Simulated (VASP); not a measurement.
# Al3GaO6 (Cm) in VASP: settings compared

The runs below take Al3GaO6 through single point, with PBEsol, r2SCAN.

All numbers are computed with VASP 6.6.1; they aren't measurements. Logs are shortened: lines on timing, memory, paths and dates and some standing lists are left out, and cuts for length are marked.

## Step 1: The cell of the first run

Symmetry: Cm, No. 8, monoclinic system. Conventional cell: a = 11.919 Å, b = 2.941 Å, c = 5.684 Å, α = 90.00°, β = 104.11°, γ = 90.00°. Within 2.4 Å of Al (site symmetry m) lie 4 O at 1.78 to 1.81 Å. Within 2.4 Å of Al (site symmetry m) lie 6 O at 1.84 to 2.02 Å. Al (site symmetry m) has 6 O at 1.87 to 1.99 Å within 2.5 Å. Within 2.4 Å of Ga (site symmetry m) lie 4 O at 1.82 to 1.86 Å. O (site symmetry m) has 3 Al at 1.78 to 1.89 Å within 2.4 Å. O (site symmetry m) has 1 Ga at 1.82 Å and 2 Al at 1.87 Å and 1 O at 2.48 Å within 2.5 Å. O (site symmetry m) has 4 Al at 1.81 to 2.02 Å within 2.4 Å. Within 2.6 Å of O (site symmetry m) lie 1 Ga at 1.86 Å and 3 Al at 1.92 to 1.99 Å and 3 O at 2.48 to 2.57 Å.

## Step 2: Single point, PBEsol

File INCAR:

```
PREC = Accurate ; ENCUT = 520
EDIFF = 1E-6 ; ISMEAR = 0
SIGMA = 0.02 ; LREAL = F
LASPH = T ; NELM = 100
ALGO = Normal ; ISIF = 2
LWAVE = F ; LCHARG = T
GGA = PS ; LELF = T
LVHAR = T ; NBANDS = 40
```

File KPOINTS:

```
regular mesh
0
Gamma
  8 8 4
```

File POSCAR:

```
Al3GaO6
1.0
    5.9594307212     -1.4704620501     -0.0178441027
    5.9594307212      1.4704620501     -0.0178441027
   -1.3689364477      0.0000000000      5.5165199850
Al Ga O
3 1 6
Direct
    0.0908163495      0.0908163495      0.7960657805
    0.6594220968      0.6594220968      0.3173614591
    0.3412166949      0.3412166949      0.6813940758
    0.9081545897      0.9081545897      0.2019925492
    0.1625498264      0.1625498264      0.1091657920
    0.8348699648      0.8348699648      0.8815006724
    0.1729403284      0.1729403284      0.5660405946
    0.8247610734      0.8247610734      0.4398122359
    0.5007223691      0.5007223691      0.2613193204
    0.5045467069      0.5045467069      0.7453475199
```

Potentials or basis: VASP PAW PBE potentials, release 64 (Al, Ga_d, O).

The run is started by

```sh
$ cat potpaw_PBE.64/Al/POTCAR potpaw_PBE.64/Ga_d/POTCAR potpaw_PBE.64/O/POTCAR > POTCAR
$ mpirun -np 1 vasp_std > vasp.out
```

OUTCAR:

```text
PREC = Accurate
   ENCUT = 520
   EDIFF = 1E-6
   ISMEAR = 0
   LREAL = F
   LASPH = T
   NELM = 100
   ISIF = 2
   GGA = PS

 ion  position               nearest neighbor table
   1  0.091  0.091  0.796-   5 1.78  10 1.78  10 1.78   7 1.81   3 3.21   2 3.23   2 3.23   3 3.24
                             3 3.24   2 3.36   2 3.36
   2  0.659  0.659  0.317-   9 1.84   5 1.89   5 1.89   8 1.92   7 2.02   7 2.02   3 2.99   3 2.99
                             1 3.23   1 3.23   1 3.36   1 3.36
   3  0.341  0.341  0.681-   6 1.87   6 1.87  10 1.89   7 1.95   8 1.99   8 1.99   2 2.99   2 2.99
                             1 3.21   1 3.24   1 3.24
   4  0.908  0.908  0.202-   6 1.82   9 1.82   9 1.82   8 1.86
   5  0.163  0.163  0.109-   1 1.78   2 1.89   2 1.89
   6  0.835  0.835  0.882-   4 1.82   3 1.87   3 1.87
   7  0.173  0.173  0.566-   1 1.81   3 1.95   2 2.02   2 2.02
   8  0.825  0.825  0.440-   4 1.86   2 1.92   3 1.99   3 1.99
   9  0.501  0.501  0.261-   4 1.82   4 1.82   2 1.84
  10  0.505  0.505  0.745-   1 1.78   1 1.78   3 1.89

  LATTYP: Found a base centered monoclinic cell.
 ALAT       =    11.9189148722
 B/A-ratio  =     0.2467442827
 C/A-ratio  =     0.4768752031
 COS(beta)  =    -0.2437523539

  Lattice vectors:

 A1 = (   5.9594307212,  -1.4704620501,  -0.0178441027)
 A2 = (   5.9594307212,   1.4704620501,  -0.0178441027)
 A3 = (  -1.3689364477,   0.0000000000,   5.5165199850)

Analysis of symmetry for initial positions (statically):
=====================================================================
 Subroutine PRICEL returns:
 Original cell was already a primitive cell.

 Routine SETGRP: Setting up the symmetry group for a
 base centered monoclinic supercell.

 Subroutine GETGRP returns: Found  2 space group operations
 (whereof  2 operations were pure point group operations)
 out of a pool of  4 trial point group operations.

The static configuration has the point symmetry C_1h.

Analysis of symmetry for dynamics (positions and initial velocities):
=====================================================================
 Subroutine PRICEL returns:
 Original cell was already a primitive cell.

 Routine SETGRP: Setting up the symmetry group for a
 base centered monoclinic supercell.

 Subroutine GETGRP returns: Found  2 space group operations
 (whereof  2 operations were pure point group operations)
 out of a pool of  4 trial point group operations.

The dynamic configuration has the point symmetry C_1h.

 Subroutine INISYM returns: Found  2 space group operations
 (whereof  2 operations are pure point group operations),
 and found     1 'primitive' translations

----------------------------------------------------------------------------------------

                                     Primitive cell

  volume of cell :      96.6120

  direct lattice vectors                    reciprocal lattice vectors
     5.959430721 -1.470462050 -0.017844103     0.083963019 -0.340029177  0.020835606
     5.959430721  1.470462050 -0.017844103     0.083963019  0.340029177  0.020835606
    -1.368936448  0.000000000  5.516519985     0.000543185  0.000000000  0.181408495

  length of vectors
     6.138191230  6.138191230  5.683834950     0.350861443  0.350861443  0.181409308

  position of ions in fractional coordinates (direct lattice)
     0.090816350  0.090816350  0.796065781
     0.659422097  0.659422097  0.317361459
     0.341216695  0.341216695  0.681394076
     0.908154590  0.908154590  0.201992549
     0.162549826  0.162549826  0.109165792
     0.834869965  0.834869965  0.881500672
     0.172940328  0.172940328  0.566040595
     0.824761073  0.824761073  0.439812236
     0.500722369  0.500722369  0.261319320
     0.504546707  0.504546707  0.745347520

  ion indices of the primitive-cell ions
   primitive index   ion index
                 1           1
                 2           2
                 3           3
                 4           4
                 5           5
                 6           6
                 7           7
                 8           8
                 9           9
                10          10

----------------------------------------------------------------------------------------

 KPOINTS: regular mesh

Automatic generation of k-mesh.
 Grid dimensions read from file:
 generate k-points for:    8    8    4

 Generating k-lattice:

  Cartesian coordinates                     Fractional coordinates (reciprocal lattice)
     0.010495377 -0.042503647  0.002604451     0.125000000 -0.000000000 -0.000000000
     0.010495377  0.042503647  0.002604451    -0.000000000  0.125000000 -0.000000000
     0.000135796  0.000000000  0.045352124    -0.000000000 -0.000000000  0.250000000

  Length of vectors
     0.043857680  0.043857680  0.045352327

  Shift w.r.t. Gamma in fractional coordinates (k-lattice)
     0.000000000  0.000000000  0.000000000

 Subroutine IBZKPT returns following result:
 ===========================================

 Found     78 irreducible k-points:

 Following reciprocal coordinates:
            Coordinates               Weight
  0.000000  0.000000  0.000000      1.000000
  0.125000  0.000000  0.000000      4.000000
  0.250000  0.000000  0.000000      4.000000
  0.375000  0.000000  0.000000      4.000000
  0.500000  0.000000  0.000000      2.000000
  0.125000  0.125000  0.000000      2.000000
[... 16 lines left out ...]
  0.125000  0.000000  0.250000      4.000000
  0.250000  0.000000  0.250000      4.000000
 [... further k-points ...]
   k-points           NKPTS =     78   k-points in BZ     NKDIM =     78   number of bands    NBANDS=     40
   number of dos      NEDOS =    301   number of ions     NIONS =     10
   total plane-waves  NPLWV =  96768
   dimension x,y,z NGX =    48 NGY =   48 NGZ =   42
   dimension x,y,z NGXF=    96 NGYF=   96 NGZF=   84
   ions per type =               3   1   6
   NGX,Y,Z   is equivalent  to a cutoff of  13.00, 13.00, 12.28 a.u.
   NGXF,Y,Z  is equivalent  to a cutoff of  26.00, 26.00, 24.57 a.u.
 SYSTEM =  unknown system
   PREC   = accura    normal or accurate (medium, high low for compatibility)
   ISTART =      0    job   : 0-new  1-cont  2-samecut
   ICHARG =      2    charge: 1-file 2-atom 10-const
   ISPIN  =      1    spin polarized calculation?
   LNONCOLLINEAR =      F non collinear calculations
   LSORBIT =      F    spin-orbit coupling
   LASPH  =      T    aspherical Exc in radial PAW
   ENCUT  =  520.0 eV  38.22 Ry    6.18 a.u.  11.41 11.41 10.57*2*pi/ulx,y,z
   NELM   =    100;   NELMIN=  2; NELMDL= -5     # of ELM steps
   EDIFF  = 0.1E-05   stopping-criterion for ELM
   LREAL  =      F    real-space projection
   EDIFFG = 0.1E-04   stopping-criterion for IOM
   NSW    =      0    number of steps for IOM
   IBRION =     -1    ionic relax: 0-MD 1-quasi-New 2-CG
   NFREE  =      0    steps in history (QN), initial steepest desc. (CG)
   ISIF   =      2    stress and relaxation
   ISYM   =      2    0-nonsym 1-usesym 2-fastsym
   POTIM  = 0.5000    time-step for ionic-motion
   TEBEG  =    0.0;   TEEND  =   0.0 temperature during run
   PSTRESS=    0.0 pullay stress
   NELECT =      58.0000    total number of electrons
   NUPDOWN=      -1.0000    fix difference up-down
   EMIN   =  10.00;   EMAX   =-10.00  energy-range for DOS
   EFERMI =   0.00;   METHOD = LEGACY
   ISMEAR =     0;   SIGMA  =   0.02  broadening in eV -4-tet -1-fermi 0-gaus
   EFERMI_NEDOS =   21; number of points for ismear=-14 and -15
   IALGO  =     38    algorithm
   IMIX   =      4    mixing-type and parameters
     AMIX     =   0.40;   BMIX     =  1.00
     AMIX_MAG =   1.60;   BMIX_MAG =  1.00
  volume/ion in A,a.u.               =       9.66        65.20
  Fermi-wavevector in a.u.,A,eV,Ry     =   1.381043  2.609793 25.950113  1.907280
  Thomas-Fermi vector in A             =   2.505864
   LORBIT       =      0    0 simple, 1 ext, 2 COOP (PROOUT), +10 PAW based schemes
   GGA     = PS    functional components
   LHFCALC =     F    Hartree Fock is set to
   AEXX    =    0.0000 exact exchange contribution
   IVDW    =     0    specifies the selected vdW correction
   LEPSILON=     F    determine dielectric tensor
   LRPA    =     F    only Hartree local field effects (RPA)
 non-spin polarized calculation
 Gauss-broadening in eV      SIGMA  =   0.02
  energy-cutoff  :      520.00
  volume of cell :       96.61
 maximum number of plane-waves:      2623
 NGX is ok and might be reduce to    48
   NGX = 23   NGY = 23   NGZ = 21

 number of electron      57.9999990 magnetization

 Free energy of the ion-electron system (eV)
  ---------------------------------------------------
  ext. energy  EPLUGINS =         0.00000000
  ---------------------------------------------------
  free energy    TOTEN  =       -74.71412264 eV

  energy without entropy =      -74.71412264  energy(sigma->0) =      -74.71412264

 E-fermi :   5.0629     XC(G=0): -11.5137

 val. band max:        4.9719078060   @ k =   0.5000   0.5000   0.5000
 cond. band min:       8.6688733715   @ k =   0.0000   0.0000   0.0000
 fundamental gap:      3.6969655654
 Fermi energy:         5.0629009093

 k-point     1 :       0.0000    0.0000    0.0000
  band No.  band energies     occupation
      1     -14.2252      2.00000
      2     -12.9978      2.00000
      3     -12.5434      2.00000
      4     -12.3557      2.00000
      5     -12.1939      2.00000
      6     -11.8065      2.00000
[... 32 lines left out ...]
     39      17.3480      0.00000
     40      18.0100      0.00000

 k-point     2 :       0.1250    0.0000    0.0000
  band No.  band energies     occupation
      1     -14.0913      2.00000
      2     -12.9662      2.00000
      3     -12.4942      2.00000
      4     -12.3090      2.00000
      5     -12.1370      2.00000
      6     -11.7576      2.00000
[... 935 lines left out ...]
     39      17.1436      0.00000
     40      17.4511      0.00000

 k-point    24 :       0.2500    0.0000    0.2500
  band No.  band energies     occupation
      1     -13.6081      2.00000
      2     -12.9655      2.00000
      3     -12.4748      2.00000
      4     -12.2056      2.00000
      5     -12.0079      2.00000
      6     -11.6223      2.00000
[... 32 lines left out ...]
     39      16.7500      0.00000
     40      17.1734      0.00000

 [... further k-points ...]
[... 5 lines left out ...]
  --------------------------------------------------------------------------------------
  -------------------------------------------------------------------------------------
  Total        0.0124849      0.0883028      0.0550695      0.0000000      0.0000000     -0.0055729
  in kB        0.2070450      1.4643806      0.9132517      0.0000000      0.0000000     -0.0924191
  external PRESSURE =       0.8615591 kB  Pullay stress =       0.0000000 kB

 VOLUME and BASIS-vectors are now :
 -----------------------------------------------------------------------------
  energy-cutoff  :      520.00
  volume of cell :       96.61
      direct lattice vectors                 reciprocal lattice vectors
     5.959430721 -1.470462050 -0.017844103     0.083963019 -0.340029177  0.020835606
     5.959430721  1.470462050 -0.017844103     0.083963019  0.340029177  0.020835606
    -1.368936448  0.000000000  5.516519985     0.000543185  0.000000000  0.181408495

 POSITION                                       TOTAL-FORCE (eV/Angst)
 -----------------------------------------------------------------------------------
     -0.00734      0.00000      4.38827         0.013663      0.000000     -0.013979
      7.42511      0.00000      1.72720        -0.003203      0.000000      0.009020
      3.13413      0.00000      3.74675         0.004811      0.000000     -0.008553
     10.54765      0.00000      1.08189         0.002785      0.000000     -0.004084
      1.78797      0.00000      0.59641         0.003868      0.000000      0.016604
      8.74398      0.00000      4.83302         0.000699      0.000000      0.006773
      1.28638      0.00000      3.11640         0.006282      0.000000     -0.008546
      9.22814      0.00000      2.39680        -0.007351      0.000000      0.008215
      5.61031      0.00000      1.42370         0.006409      0.000000      0.001147
      4.99329      0.00000      4.09372        -0.027961      0.000000     -0.006597
 -----------------------------------------------------------------------------------
    total drift:                                0.000532     -0.000000      0.000836

  FREE ENERGIE OF THE ION-ELECTRON SYSTEM (eV)
  ---------------------------------------------------
  free  energy   TOTEN  =       -74.7141226360 eV

  energy  without entropy=      -74.7141226360  energy(sigma->0) =      -74.71412264
```

It took 3 min on 1 thread of Intel Xeon 6975P-C (Granite Rapids), shared host; peak memory 0.45 GiB.

What came out:

```
Free energy            : -74.7141 eV
Pressure               : 0.1 GPa
Largest force          : 0.029 eV/Å
Band gap on the k mesh : 3.70 eV (least direct gap 3.86 eV)
```

Forces on the atoms (eV/Å):
```
Al   0.014  0.000 -0.014
Al  -0.003  0.000  0.009
Al   0.005  0.000 -0.009
Ga   0.003  0.000 -0.004
O    0.004  0.000  0.017
O    0.001  0.000  0.007
O    0.006  0.000 -0.009
O   -0.007  0.000  0.008
O    0.006  0.000  0.001
O   -0.028  0.000 -0.007
```

Caveat: the PAW data sets were made with another functional, which shifts forces and pressure a little. A k mesh can miss the band edges.

## Step 3: Single point, r2SCAN

POSCAR is that of step 2.

File INCAR.step1:

```
PREC = Accurate
ENCUT = 520
ISMEAR = 0
SIGMA = 0.02
LREAL = False
LASPH = True
NELM = 100
NBANDS = 40
GGA = PE
ALGO = Normal
EDIFF = 1E-4
LWAVE = True
LCHARG = False
```

File INCAR.step2:

```
PREC = Accurate
ENCUT = 520
EDIFF = 1E-6
ISMEAR = 0
SIGMA = 0.02
LREAL = False
LASPH = True
NELM = 100
ALGO = Normal
ISIF = 2
LWAVE = False
LCHARG = False
METAGGA = R2SCAN
LMIXTAU = True
NBANDS = 40
ISTART = 1
```

KPOINTS is that of step 2.

Potentials or basis: VASP PAW PBE potentials, release 64 (Al, Ga_d, O).

The run is started by

```sh
$ cat potpaw_PBE.64/Al/POTCAR potpaw_PBE.64/Ga_d/POTCAR potpaw_PBE.64/O/POTCAR > POTCAR
$ cp INCAR.step1 INCAR
$ mpirun -np 1 vasp_std > vasp.out
$ cp INCAR.step2 INCAR
$ mpirun -np 1 vasp_std > vasp.out
```

OUTCAR:

```text
PREC = Accurate
   ENCUT = 520
   EDIFF = 1E-6
   ISMEAR = 0
   LREAL = False
   LASPH = True
   NELM = 100
   ISIF = 2
   METAGGA = R2SCAN
   ISTART = 1

 ion  position               nearest neighbor table
   1  0.091  0.091  0.796-   5 1.78  10 1.78  10 1.78   7 1.81   3 3.21   2 3.23   2 3.23   3 3.24
                             3 3.24   2 3.36   2 3.36
   2  0.659  0.659  0.317-   9 1.84   5 1.89   5 1.89   8 1.92   7 2.02   7 2.02   3 2.99   3 2.99
                             1 3.23   1 3.23   1 3.36   1 3.36
   3  0.341  0.341  0.681-   6 1.87   6 1.87  10 1.89   7 1.95   8 1.99   8 1.99   2 2.99   2 2.99
[... 1261 lines left out ...]
  external PRESSURE =     -12.3080968 kB  Pullay stress =       0.0000000 kB

 VOLUME and BASIS-vectors are now :
 -----------------------------------------------------------------------------
  energy-cutoff  :      520.00
  volume of cell :       96.61
      direct lattice vectors                 reciprocal lattice vectors
     5.959430721 -1.470462050 -0.017844103     0.083963019 -0.340029177  0.020835606
     5.959430721  1.470462050 -0.017844103     0.083963019  0.340029177  0.020835606
    -1.368936448  0.000000000  5.516519985     0.000543185  0.000000000  0.181408495

 POSITION                                       TOTAL-FORCE (eV/Angst)
 -----------------------------------------------------------------------------------
     -0.00734      0.00000      4.38827        -0.003876      0.000000     -0.027945
      7.42511      0.00000      1.72720        -0.000057      0.000000      0.027511
      3.13413      0.00000      3.74675        -0.049660      0.000000     -0.013198
     10.54765      0.00000      1.08189        -0.022094      0.000000      0.018537
      1.78797      0.00000      0.59641        -0.087665      0.000000     -0.077472
      8.74398      0.00000      4.83302         0.082608      0.000000     -0.096645
      1.28638      0.00000      3.11640        -0.046502      0.000000      0.074262
      9.22814      0.00000      2.39680        -0.083779      0.000000      0.043780
      5.61031      0.00000      1.42370         0.151252      0.000000      0.004659
      4.99329      0.00000      4.09372         0.059773      0.000000      0.046510
 -----------------------------------------------------------------------------------
    total drift:                                0.027808     -0.000000     -0.001472

  FREE ENERGIE OF THE ION-ELECTRON SYSTEM (eV)
  ---------------------------------------------------
  free  energy   TOTEN  =       -97.6020453471 eV

  energy  without entropy=      -97.6020453471  energy(sigma->0) =      -97.60204535
```

Run time: 13 min. Hardware: 1 thread of Intel Xeon 6975P-C (Granite Rapids), shared host; peak memory 0.51 GiB.

Results:

```yaml
Free_energy: -97.6020 eV
Pressure: -1.2 GPa
Largest_force: 0.151 eV/Å
Band_gap_on_the_k_mesh: 4.51 eV (least direct gap 4.69 eV)
```

Forces in eV/Å, atoms in the order of the input:
```
Al  -0.004  0.000 -0.028
Al   0.000  0.000  0.028
Al  -0.050  0.000 -0.013
Ga  -0.022  0.000  0.019
O   -0.088  0.000 -0.077
O    0.083  0.000 -0.097
O   -0.047  0.000  0.074
O   -0.084  0.000  0.044
O    0.151  0.000  0.005
O    0.060  0.000  0.047
```

Stress tensor (GPa, compression positive):
```
-1.25  0.00 -0.13
 0.00 -1.57  0.00
-0.13  0.00 -0.88
```

Levels at points of the mesh, in eV from the valence-band top:
| k point | band 26 | band 27 | band 28 | band 29 | band 30 | band 31 | band 32 | band 33 |
| --- | --- | --- | --- | --- | --- | --- | --- | --- |
| (0.00, 0.00, 0.00) | -0.88 | -0.66 | -0.44 | -0.18 | 4.51 | 7.42 | 8.19 | 9.17 |
| (0.50, 0.00, 0.00) | -1.48 | -1.05 | -0.81 | -0.33 | 7.54 | 7.83 | 8.59 | 9.38 |
| (0.50, 0.50, 0.00) | -1.35 | -1.26 | -0.65 | -0.34 | 5.82 | 7.19 | 7.40 | 9.17 |
| (0.00, 0.00, 0.50) | -1.18 | -0.96 | -0.69 | -0.42 | 6.07 | 7.31 | 8.85 | 9.19 |
| (0.50, 0.00, 0.50) | -1.41 | -1.30 | -0.92 | -0.88 | 8.36 | 8.53 | 9.01 | 10.03 |
| (0.50, 0.50, 0.50) | -1.14 | -1.13 | -0.69 | 0.00 | 6.36 | 7.84 | 8.21 | 8.38 |

Caveat: the PAW data sets were made with another functional, which shifts forces and pressure a little. A k mesh can miss the band edges.
